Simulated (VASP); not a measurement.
# Ba8Zr8HO24 (a cell with a defect) in VASP: a series of runs

The runs below take Ba8Zr8HO24 (a cell with a defect) through single point, with PBEsol.

All numbers are computed with VASP 6.6.1; they aren't measurements. Logs are shortened: lines on timing, memory, paths and dates and some standing lists are left out, and cuts for length are marked.

### Step 1. The cell of the first run

The cell holds a defect, 41 atoms: a = 8.362 Å, b = 8.362 Å, c = 8.362 Å, α = 90.00°, β = 90.00°, γ = 90.00°.

### Step 2. Single point, PBEsol

INCAR

```
SYSTEM = Ba8Zr8HO24
PREC = Accurate
ENCUT = 520
EDIFF = 1E-6
ISMEAR = -1
SIGMA = 0.05
LREAL = Auto
LASPH = .True.
NELM = 120
ALGO = Normal
ISIF = 2
LWAVE = .False.
LCHARG = .True.
GGA = PS
LELF = .True.
LVHAR = .True.
NELECT = 320.0
ISYM = 0
NBANDS = 186
GGA_COMPAT = .False.
```

KPOINTS

```
Automatic mesh
0
Gamma
  1 1 1
  0.25 0.25 0.25
```

POSCAR

```
Ba8Zr8HO24
1.0
    8.3619610000      0.0000000000      0.0000000000
    0.0000000000      8.3619610000      0.0000000000
    0.0000000000      0.0000000000      8.3619610000
Ba Zr O H
8 8 24 1
Direct
    0.0000000000      0.0000000000      0.0000000000
    0.0000000000      0.0000000000      0.5000000000
    0.0000000000      0.5000000000      0.0000000000
    0.0000000000      0.5000000000      0.5000000000
    0.5000000000      0.0000000000      0.0000000000
    0.5000000000      0.0000000000      0.5000000000
    0.5000000000      0.5000000000      0.0000000000
    0.5000000000      0.5000000000      0.5000000000
    0.2500000000      0.2500000000      0.2500000000
    0.2500000000      0.2500000000      0.7500000000
    0.2500000000      0.7500000000      0.2500000000
    0.2500000000      0.7500000000      0.7500000000
    0.7500000000      0.2500000000      0.2500000000
    0.7500000000      0.2500000000      0.7500000000
    0.7500000000      0.7500000000      0.2500000000
    0.7500000000      0.7500000000      0.7500000000
    0.2500000000      0.2500000000      0.0000000000
    0.2500000000      0.2500000000      0.5000000000
    0.2500000000      0.7500000000      0.0000000000
    0.2500000000      0.7500000000      0.5000000000
    0.7500000000      0.2500000000      0.0000000000
    0.7500000000      0.2500000000      0.5000000000
    0.7500000000      0.7500000000      0.0000000000
    0.7500000000      0.7500000000      0.5000000000
    0.0000000000      0.2500000000      0.2500000000
    0.0000000000      0.2500000000      0.7500000000
    0.0000000000      0.7500000000      0.2500000000
    0.0000000000      0.7500000000      0.7500000000
    0.5000000000      0.2500000000      0.2500000000
    0.5000000000      0.2500000000      0.7500000000
    0.5000000000      0.7500000000      0.2500000000
    0.5000000000      0.7500000000      0.7500000000
    0.2500000000      0.0000000000      0.2500000000
    0.2500000000      0.0000000000      0.7500000000
    0.2500000000      0.5000000000      0.2500000000
    0.2500000000      0.5000000000      0.7500000000
    0.7500000000      0.0000000000      0.2500000000
    0.7500000000      0.0000000000      0.7500000000
    0.7500000000      0.5000000000      0.2500000000
    0.7500000000      0.5000000000      0.7500000000
    0.2500000000      0.5000000000      0.5000000000
```

Potentials or basis: VASP PAW PBE potentials, release 64 (Ba_sv, Zr_sv, O, H).

On the command line:

```sh
$ cat potpaw_PBE.64/Ba_sv/POTCAR potpaw_PBE.64/Zr_sv/POTCAR potpaw_PBE.64/O/POTCAR potpaw_PBE.64/H/POTCAR > POTCAR
$ mpirun -np 1 vasp_std > vasp.out
```

OUTCAR:

```text
SYSTEM = Ba8Zr8HO24
   PREC = Accurate
   ENCUT = 520
   EDIFF = 1E-6
   ISMEAR = -1
   LREAL = Auto
   LASPH = .True.
   NELM = 120
   ISIF = 2
   GGA = PS
   NELECT = 320.0
   ISYM = 0

 ion  position               nearest neighbor table
   1  0.000  0.000  0.000-  17 2.96  19 2.96  21 2.96  23 2.96  25 2.96  26 2.96  27 2.96  28 2.96
                            33 2.96  34 2.96  37 2.96  38 2.96  13 3.62  14 3.62  15 3.62  16 3.62
   2  0.000  0.000  0.500-  18 2.96  20 2.96  22 2.96  24 2.96  25 2.96  26 2.96  27 2.96  28 2.96
                            33 2.96  34 2.96  37 2.96  38 2.96  13 3.62  14 3.62  15 3.62  16 3.62
   3  0.000  0.500  0.000-  17 2.96  19 2.96  21 2.96  23 2.96  25 2.96  26 2.96  27 2.96  28 2.96
                            35 2.96  36 2.96  39 2.96  40 2.96  13 3.62  14 3.62  15 3.62  16 3.62
   4  0.000  0.500  0.500-  41 2.09  20 2.96  22 2.96  24 2.96  25 2.96  26 2.96  27 2.96  28 2.96
                            35 2.96  36 2.96  39 2.96  40 2.96  18 2.96  14 3.62  15 3.62  16 3.62
   5  0.500  0.000  0.000-  17 2.96  19 2.96  21 2.96  23 2.96  29 2.96  30 2.96  31 2.96  32 2.96
                            33 2.96  34 2.96  37 2.96  38 2.96  13 3.62  14 3.62  15 3.62  16 3.62
   6  0.500  0.000  0.500-  18 2.96  20 2.96  22 2.96  24 2.96  29 2.96  30 2.96  31 2.96  32 2.96
                            33 2.96  34 2.96  37 2.96  38 2.96  13 3.62  14 3.62  15 3.62  16 3.62
   7  0.500  0.500  0.000-  17 2.96  19 2.96  21 2.96  23 2.96  29 2.96  30 2.96  31 2.96  32 2.96
                            35 2.96  36 2.96  39 2.96  40 2.96  13 3.62  14 3.62  15 3.62  16 3.62
   8  0.500  0.500  0.500-  41 2.09  20 2.96  22 2.96  24 2.96  29 2.96  30 2.96  31 2.96  32 2.96
                            35 2.96  36 2.96  39 2.96  40 2.96  18 2.96  14 3.62  15 3.62  16 3.62
   9  0.250  0.250  0.250-  17 2.09  18 2.09  25 2.09  29 2.09  33 2.09  35 2.09   7 3.62   8 3.62
                             1 3.62   2 3.62   3 3.62   4 3.62   5 3.62   6 3.62
  10  0.250  0.250  0.750-  17 2.09  18 2.09  26 2.09  30 2.09  34 2.09  36 2.09   7 3.62   8 3.62
                             1 3.62   2 3.62   3 3.62   4 3.62   5 3.62   6 3.62
  11  0.250  0.750  0.250-  19 2.09  20 2.09  27 2.09  31 2.09  33 2.09  35 2.09   7 3.62   8 3.62
                             1 3.62   2 3.62   3 3.62   4 3.62   5 3.62   6 3.62
[... 32 lines left out ...]
  39  0.750  0.500  0.250-  13 2.09  15 2.09   7 2.96   8 2.96   3 2.96   4 2.96
  40  0.750  0.500  0.750-  14 2.09  16 2.09   7 2.96   8 2.96   3 2.96   4 2.96
  41  0.250  0.500  0.500-   4 2.09   8 2.09

IMPORTANT INFORMATION: All symmetrisations will be switched off!
NOSYMM: (Re-)initialisation of all symmetry stuff for point group C_1.

----------------------------------------------------------------------------------------

                                     Primitive cell

  volume of cell :     584.6883

  direct lattice vectors                    reciprocal lattice vectors
     8.361961000  0.000000000  0.000000000     0.119589173  0.000000000  0.000000000
     0.000000000  8.361961000  0.000000000     0.000000000  0.119589173  0.000000000
     0.000000000  0.000000000  8.361961000     0.000000000  0.000000000  0.119589173

  length of vectors
     8.361961000  8.361961000  8.361961000     0.119589173  0.119589173  0.119589173

  position of ions in fractional coordinates (direct lattice)
     0.000000000  0.000000000  0.000000000
     0.000000000  0.000000000  0.500000000
     0.000000000  0.500000000  0.000000000
     0.000000000  0.500000000  0.500000000
     0.500000000  0.000000000  0.000000000
     0.500000000  0.000000000  0.500000000
[... 33 lines left out ...]
     0.750000000  0.500000000  0.750000000
     0.250000000  0.500000000  0.500000000

  ion indices of the primitive-cell ions
   primitive index   ion index
                 1           1
                 2           2
                 3           3
                 4           4
                 5           5
                 6           6
[... 33 lines left out ...]
                40          40
                41          41

----------------------------------------------------------------------------------------

 KPOINTS: Automatic mesh

Automatic generation of k-mesh.
 Grid dimensions read from file:
 generate k-points for:    1    1    1

 Generating k-lattice:

  Cartesian coordinates                     Fractional coordinates (reciprocal lattice)
     0.119589173  0.000000000  0.000000000     1.000000000  0.000000000  0.000000000
     0.000000000  0.119589173  0.000000000     0.000000000  1.000000000  0.000000000
     0.000000000  0.000000000  0.119589173     0.000000000  0.000000000  1.000000000

  Length of vectors
     0.119589173  0.119589173  0.119589173

  Shift w.r.t. Gamma in fractional coordinates (k-lattice)
     0.250000000  0.250000000  0.250000000

 Subroutine IBZKPT returns following result:
 ===========================================

 Found      4 irreducible k-points:

 Following reciprocal coordinates:
            Coordinates               Weight
  0.250000  0.250000  0.250000      2.000000
 -0.250000  0.250000  0.250000      2.000000
 -0.250000 -0.250000  0.250000      2.000000
  0.250000 -0.250000  0.250000      2.000000
   k-points           NKPTS =      4   k-points in BZ     NKDIM =      4   number of bands    NBANDS=    186
   number of dos      NEDOS =    301   number of ions     NIONS =     41
   total plane-waves  NPLWV = 262144
   dimension x,y,z NGX =    64 NGY =   64 NGZ =   64
   dimension x,y,z NGXF=   128 NGYF=  128 NGZF=  128
   ions per type =               8   8  24   1
   NGX,Y,Z   is equivalent  to a cutoff of  12.72, 12.72, 12.72 a.u.
   NGXF,Y,Z  is equivalent  to a cutoff of  25.45, 25.45, 25.45 a.u.
 SYSTEM =  Ba8Zr8HO24
   PREC   = accura    normal or accurate (medium, high low for compatibility)
   ISTART =      0    job   : 0-new  1-cont  2-samecut
   ICHARG =      2    charge: 1-file 2-atom 10-const
   ISPIN  =      1    spin polarized calculation?
   LNONCOLLINEAR =      F non collinear calculations
   LSORBIT =      F    spin-orbit coupling
   LASPH  =      T    aspherical Exc in radial PAW
   ENCUT  =  520.0 eV  38.22 Ry    6.18 a.u.  15.55 15.55 15.55*2*pi/ulx,y,z
   NELM   =    120;   NELMIN=  2; NELMDL= -5     # of ELM steps
   EDIFF  = 0.1E-05   stopping-criterion for ELM
   LREAL  =      T    real-space projection
   EDIFFG = 0.1E-04   stopping-criterion for IOM
   NSW    =      0    number of steps for IOM
   IBRION =     -1    ionic relax: 0-MD 1-quasi-New 2-CG
   NFREE  =      0    steps in history (QN), initial steepest desc. (CG)
   ISIF   =      2    stress and relaxation
   ISYM   =      0    0-nonsym 1-usesym 2-fastsym
   POTIM  = 0.5000    time-step for ionic-motion
   TEBEG  =    0.0;   TEEND  =   0.0 temperature during run
   PSTRESS=    0.0 pullay stress
   NELECT =     320.0000    total number of electrons
   NUPDOWN=      -1.0000    fix difference up-down
   EMIN   =  10.00;   EMAX   =-10.00  energy-range for DOS
   EFERMI =   0.00;   METHOD = LEGACY
   ISMEAR =    -1;   SIGMA  =   0.05  broadening in eV -4-tet -1-fermi 0-gaus
   EFERMI_NEDOS =   21; number of points for ismear=-14 and -15
   IALGO  =     38    algorithm
   IMIX   =      4    mixing-type and parameters
     AMIX     =   0.40;   BMIX     =  1.00
     AMIX_MAG =   1.60;   BMIX_MAG =  1.00
  volume/ion in A,a.u.               =      14.26        96.24
  Fermi-wavevector in a.u.,A,eV,Ry     =   1.339111  2.530553 24.398228  1.793219
  Thomas-Fermi vector in A             =   2.467529
   LORBIT       =      0    0 simple, 1 ext, 2 COOP (PROOUT), +10 PAW based schemes
   GGA     = PS    functional components
   LHFCALC =     F    Hartree Fock is set to
   AEXX    =    0.0000 exact exchange contribution
   IVDW    =     0    specifies the selected vdW correction
   LEPSILON=     F    determine dielectric tensor
   LRPA    =     F    only Hartree local field effects (RPA)
 non-spin polarized calculation
  energy-cutoff  :      520.00
  volume of cell :      584.69
 maximum number of plane-waves:     15747
 NGX is ok and might be reduce to    64
   NGX = 31   NGY = 31   NGZ = 31

 number of electron     320.0000036 magnetization

 Free energy of the ion-electron system (eV)
  ---------------------------------------------------
  ext. energy  EPLUGINS =         0.00000000
  ---------------------------------------------------
  free energy    TOTEN  =      -353.52541317 eV

  energy without entropy =     -353.52362334  energy(sigma->0) =     -353.52451825

 E-fermi :   3.9919     XC(G=0): -11.0666

 val. band max:        3.6452099891   @ k =  -0.2500  -0.2500   0.2500
 cond. band min:       4.3320406515   @ k =   0.2500  -0.2500   0.2500
 fundamental gap:      0.6868306624
 Fermi energy:         3.9919111906

 k-point     1 :       0.2500    0.2500    0.2500
  band No.  band energies     occupation
      1     -43.2878      2.00000
      2     -43.2852      2.00000
      3     -43.2852      2.00000
      4     -43.2827      2.00000
      5     -42.9364      2.00000
      6     -42.9339      2.00000
[... 164 lines left out ...]
    171       9.0169      0.00000
    172       9.0301      0.00000

 k-point     2 :      -0.2500    0.2500    0.2500
  band No.  band energies     occupation
      1     -43.2878      2.00000
      2     -43.2852      2.00000
      3     -43.2852      2.00000
      4     -43.2827      2.00000
      5     -42.9364      2.00000
      6     -42.9339      2.00000
[... 164 lines left out ...]
    171       9.0169      0.00000
    172       9.0301      0.00000

 k-point     3 :      -0.2500   -0.2500    0.2500
  band No.  band energies     occupation
      1     -43.2878      2.00000
      2     -43.2852      2.00000
      3     -43.2852      2.00000
      4     -43.2827      2.00000
      5     -42.9364      2.00000
      6     -42.9339      2.00000
[... 164 lines left out ...]
    171       9.0169      0.00000
    172       9.0301      0.00000

 k-point     4 :       0.2500   -0.2500    0.2500
  band No.  band energies     occupation
      1     -43.2878      2.00000
      2     -43.2852      2.00000
      3     -43.2852      2.00000
      4     -43.2827      2.00000
      5     -42.9364      2.00000
      6     -42.9339      2.00000
[... 164 lines left out ...]
    171       9.0169      0.00000
    172       9.0301      0.00000
 [bands above 172 left out]

------------------------ aborting loop because EDIFF is reached ----------------------------------------

  FORCE on cell =-STRESS in cart. coord.  units (eV):
  Direction    XX          YY          ZZ          XY          YZ          ZX
  --------------------------------------------------------------------------------------
  -------------------------------------------------------------------------------------
  Total        4.8277790     -5.3852742     -5.3850587      0.0000075     -0.0000017      0.0000101
  in kB       13.2291992    -14.7568611    -14.7562706      0.0000205     -0.0000045      0.0000278
  external PRESSURE =      -5.4279775 kB  Pullay stress =       0.0000000 kB

 VOLUME and BASIS-vectors are now :
 -----------------------------------------------------------------------------
  energy-cutoff  :      520.00
  volume of cell :      584.69
      direct lattice vectors                 reciprocal lattice vectors
     8.361961000  0.000000000  0.000000000     0.119589173  0.000000000  0.000000000
     0.000000000  8.361961000  0.000000000     0.000000000  0.119589173  0.000000000
     0.000000000  0.000000000  8.361961000     0.000000000  0.000000000  0.119589173

 POSITION                                       TOTAL-FORCE (eV/Angst)
 -----------------------------------------------------------------------------------
      0.00000      0.00000      0.00000        -0.219094      0.000007      0.000003
      0.00000      0.00000      4.18098        -0.381399      0.000008      0.000000
      0.00000      4.18098      0.00000        -0.381520     -0.000006      0.000006
      0.00000      4.18098      4.18098        -2.611322     -0.000001     -0.000003
      4.18098      0.00000      0.00000         0.219093     -0.000000      0.000004
      4.18098      0.00000      4.18098         0.381404      0.000008     -0.000003
[... 33 lines left out ...]
      6.27147      4.18098      6.27147         0.000003      0.000001     -0.069182
      2.09049      4.18098      4.18098        -0.000000     -0.000002      0.000002
 -----------------------------------------------------------------------------------
    total drift:                               -0.000005     -0.000006      0.000023

  FREE ENERGIE OF THE ION-ELECTRON SYSTEM (eV)
  ---------------------------------------------------
  free  energy   TOTEN  =      -353.5254131710 eV

  energy  without entropy=     -353.5236233385  energy(sigma->0) =     -353.52451825
```

It took 15 min on 1 thread of Oxide Virtual Turin-like, shared host; peak memory 0.71 GiB.

Results:

```
Free energy   : -353.5254 eV
Largest force : 2.611 eV/Å
```

Forces on the atoms (eV/Å):
```
Ba  -0.219  0.000  0.000
Ba  -0.381  0.000  0.000
Ba  -0.382  0.000  0.000
Ba  -2.611  0.000  0.000
Ba   0.219  0.000  0.000
Ba   0.381  0.000  0.000
Ba   0.382  0.000  0.000
Ba   2.611  0.000  0.000
Zr   0.000 -0.790 -0.790
Zr   0.000 -0.790  0.790
Zr   0.000  0.790 -0.790
Zr   0.000  0.790  0.790
Zr   0.000 -0.097 -0.097
Zr   0.000 -0.097  0.097
Zr   0.000  0.097 -0.097
Zr   0.000  0.097  0.097
O    0.000  0.256  0.000
O    0.000  0.821  0.000
O    0.000 -0.256  0.000
O    0.000 -0.821  0.000
O    0.000  0.040  0.000
O    0.000  0.069  0.000
O    0.000 -0.040  0.000
O    0.000 -0.069  0.000
O    0.335  0.102  0.102
O    0.335  0.102 -0.102
O    0.335 -0.102  0.102
O    0.335 -0.102 -0.102
O   -0.335  0.102  0.102
O   -0.335  0.102 -0.102
O   -0.335 -0.102  0.102
O   -0.335 -0.102 -0.102
O    0.000  0.000  0.256
O    0.000  0.000 -0.256
O    0.000  0.000  0.821
O    0.000  0.000 -0.821
O    0.000  0.000  0.040
O    0.000  0.000 -0.040
O    0.000  0.000  0.069
O    0.000  0.000 -0.069
H    0.000  0.000  0.000
```

Levels at points of the mesh, in eV from the Fermi level:
```tsv
k point	band 157	band 158	band 159	band 160	band 161	band 162	band 163	band 164
(0.25, 0.25, 0.25)	-0.52	-0.50	-0.49	-0.35	0.34	3.42	3.52	3.55
```

Caveat: the cell carries a net charge on a neutralising background, which shifts energy and pressure; the cell is charged against a uniform background, so pressure and absolute levels hang on convention; the PAW data sets were made with another functional, which shifts forces and pressure a little; spin-orbit coupling is left out, which moves the levels of the heavy elements.

### Step 3. Single point, PBEsol

INCAR

```
ALGO = Normal
EDIFF = 1E-6
ENCUT = 520
GGA = PS
GGA_COMPAT = F
ISIF = 2
ISMEAR = -1
ISYM = 0
LASPH = T
LCHARG = F
LREAL = Auto
LWAVE = F
NBANDS = 186
NELECT = 322.0
NELM = 120
PREC = Accurate
SIGMA = 0.05
```

KPOINTS is that of step 2.

POSCAR is that of step 2.

Potentials or basis: VASP PAW PBE potentials, release 64 (Ba_sv, Zr_sv, O, H).

On the command line:

```sh
$ cat potpaw_PBE.64/Ba_sv/POTCAR potpaw_PBE.64/Zr_sv/POTCAR potpaw_PBE.64/O/POTCAR potpaw_PBE.64/H/POTCAR > POTCAR
$ mpirun -np 1 vasp_std > vasp.out
```

Wall time 15 min (1 thread of Oxide Virtual Turin-like, shared host); peak memory 0.71 GiB.

Results (log left out):

- Free energy: -342.4822 eV
- Largest force: 1.139 eV/Å

Forces in eV/Å, atoms in the order of the input:
```
Ba   0.108  0.000  0.000
Ba   0.155  0.000  0.000
Ba   0.155  0.000  0.000
Ba  -0.411  0.000  0.000
Ba  -0.108  0.000  0.000
Ba  -0.155  0.000  0.000
Ba  -0.155  0.000  0.000
Ba   0.411  0.000  0.000
Zr   0.000  0.409  0.409
Zr   0.000  0.409 -0.409
Zr   0.000 -0.409  0.409
Zr   0.000 -0.409 -0.409
Zr   0.000  0.253  0.253
Zr   0.000  0.253 -0.253
Zr   0.000 -0.253  0.253
Zr   0.000 -0.253 -0.253
O    0.000 -0.185  0.000
O    0.000 -1.139  0.000
O    0.000  0.185  0.000
O    0.000  1.139  0.000
O    0.000 -0.068  0.000
O    0.000 -0.350  0.000
O    0.000  0.068  0.000
O    0.000  0.350  0.000
O   -0.134 -0.138 -0.138
O   -0.134 -0.138  0.138
O   -0.134  0.138 -0.138
O   -0.134  0.138  0.138
O    0.134 -0.138 -0.138
O    0.134 -0.138  0.138
O    0.134  0.138 -0.138
O    0.134  0.138  0.138
O    0.000  0.000 -0.185
O    0.000  0.000  0.185
O    0.000  0.000 -1.139
O    0.000  0.000  1.139
O    0.000  0.000 -0.068
O    0.000  0.000  0.068
O    0.000  0.000 -0.350
O    0.000  0.000  0.350
H    0.000  0.000  0.000
```

Levels at points of the mesh, in eV from the Fermi level:
```csv
k point,band 159,band 160,band 161,band 162,band 163,band 164
"(0.25, 0.25, 0.25)",-3.64,-3.52,-0.33,0.36,0.39,0.43
```

Caveat: the cell carries a net charge on a neutralising background, which shifts energy and pressure; the cell is charged against a uniform background, so pressure and absolute levels hang on convention; the PAW data sets were made with another functional, which shifts forces and pressure a little; spin-orbit coupling is left out, which moves the levels of the heavy elements.
